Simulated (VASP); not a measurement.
Wanted: the native input for a VASP 6.6.1 run.

| Item | Value |
| --- | --- |
| Task | single point |
| Functional | PBE |
| Potentials or basis | VASP PAW PBE potentials, release 64 (Nb_sv) |
| Cutoff | 520 eV |
| k mesh | 15 × 15 × 15 |
| Occupations | fermi-dirac, width 0.1 eV |
| Spin | no spin polarisation |
| Dipole correction | no |
| Further INCAR settings | ALGO = Normal; EDIFF = 1e-07; NBANDS = 20 |

The structure of Nb lies in POSCAR:

```
Nb
1.0
   -2.5973593764      2.5973593764      1.4223125717
    2.5973593764     -2.5973593764      1.4223125717
    2.5973593764      2.5973593764     -1.4223125717
Nb
2
Direct
   -0.3750000000     -0.1250000000     -0.2500000000
    0.3750000000      0.1250000000      0.2500000000
```

One way to write it, as run:

INCAR

```
PREC = Accurate
ENCUT = 520
EDIFF = 1E-7
ISMEAR = -1
SIGMA = 0.1
LREAL = F
LASPH = T
NELM = 60
ALGO = Normal
ISIF = 2
LWAVE = F
LCHARG = F
GGA = PE
NBANDS = 20
```

KPOINTS

```
regular mesh
0
Gamma
  15 15 15
```

Potentials or basis: VASP PAW PBE potentials, release 64 (Nb_sv).

The run is started by

```sh
$ cat potpaw_PBE.64/Nb_sv/POTCAR > POTCAR
$ mpirun -np 1 vasp_std > vasp.out
```

It gave:

```
Pressure               : -0.2 GPa
Band gap on the k mesh : zero (bands 13 and 14 overlap by 0.96 eV)
```

Run time: 4.7 min on 1 thread of Intel(R) Xeon(R) Platinum 8259CL CPU @ 2.50GHz (Skylake/Cascade Lake) (shared host), peak memory 0.3 GiB.
